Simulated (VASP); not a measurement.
**CsAs2: relaxation of cell and atoms with PBE**

CsAs2:

```
Cs As
1.0
     3.86255    0.00000    0.00000
     0.00000    3.86255    0.00000
     0.00000    0.00000    6.35729
Cs As
1 2
Direct
  0.00000 0.00000 0.00000
  0.50000 0.00000 0.50000
  0.00000 0.50000 0.50000
```

The cell was generated, and may not be a known phase.

```yaml
Program: VASP 6.6.1
Task: relaxation of cell and atoms
Functional: PBE
Potentials_or_basis: VASP PAW PBE potentials, release 64 (Cs_sv, As)
Cutoff: 600 eV
k_mesh: 12 × 12 × 8
Occupations: gaussian, width 0.1 eV
Spin: no spin polarisation
Dipole_correction: no
Further_INCAR_settings: ALGO = Normal; EDIFF = 1e-06; IBRION = 2; EDIFFG = -0.01; NSW = 100; ISIF = 3
```

```json
{
 "Relaxed volume": "31.83 Å³/atom",
 "Relaxed cell": "a = 3.864 Å, b = 3.864 Å, c = 6.394 Å, α = 90.00°, β = 90.00°, γ = 90.00°",
 "Space group after relaxing (to 0.1 Å)": "P4/mmm (No. 123)",
 "Energy gained by relaxing": "0.3 meV/atom",
 "Ionic steps": "3",
 "Pressure after relaxing": "0.0 GPa",
 "Band gap on the k mesh": "zero (an odd number of electrons rules out a gap without spin polarisation)"
}
```

The path:
| step | energy change (eV) | largest force (eV/Å) | pressure (GPa) | volume (Å³) |
| --- | --- | --- | --- | --- |
| 1 | 0.0000 | 0.0000 | 0.18 | 94.85 |
| 2 | -0.0008 | 0.0000 | 0.03 | 95.34 |
| 3 | -0.0008 | 0.0000 | -0.01 | 95.48 |

Final structure:
```
Cs As
1.0
     3.86417    0.00000    0.00000
     0.00000    3.86417    0.00000
     0.00000    0.00000    6.39409
Cs As
1 2
Direct
  0.00000 0.00000 0.00000
  0.50000 0.00000 0.50000
  0.00000 0.50000 0.50000
```

Levels at points of the mesh, in eV from the Fermi level:
```
           k point  band 6  band 7  band 8  band 9  band 10  band 11  band 12  band 13
(0.00, 0.00, 0.00)   -6.38   -2.63   -2.57   -2.57     0.61     1.98     2.37     3.65
(0.50, 0.00, 0.00)   -8.99   -1.95   -0.71   -0.08    -0.05     0.47     0.74     2.56
(0.50, 0.50, 0.00)   -9.20   -5.26   -5.12   -1.14    -1.14     1.25     4.04     5.91
(0.00, 0.00, 0.50)   -6.37   -3.71   -2.64   -2.64     0.99     1.44     3.94     3.97
(0.50, 0.00, 0.50)   -8.90   -1.64   -1.14   -0.18    -0.03     0.71     0.76     2.64
(0.50, 0.50, 0.50)   -9.31   -5.09   -4.88   -0.37    -0.37     0.68     3.35     3.65
```

It took 2.2 min on 1 thread of Intel(R) Xeon(R) 6975P-C (Granite Rapids) (shared host), peak memory 0.4 GiB.

Caveat: spin-orbit coupling is left out, which moves the levels of the heavy elements; an odd number of electrons without spin polarisation forces a metal; a magnetic or distorted state may lie lower.
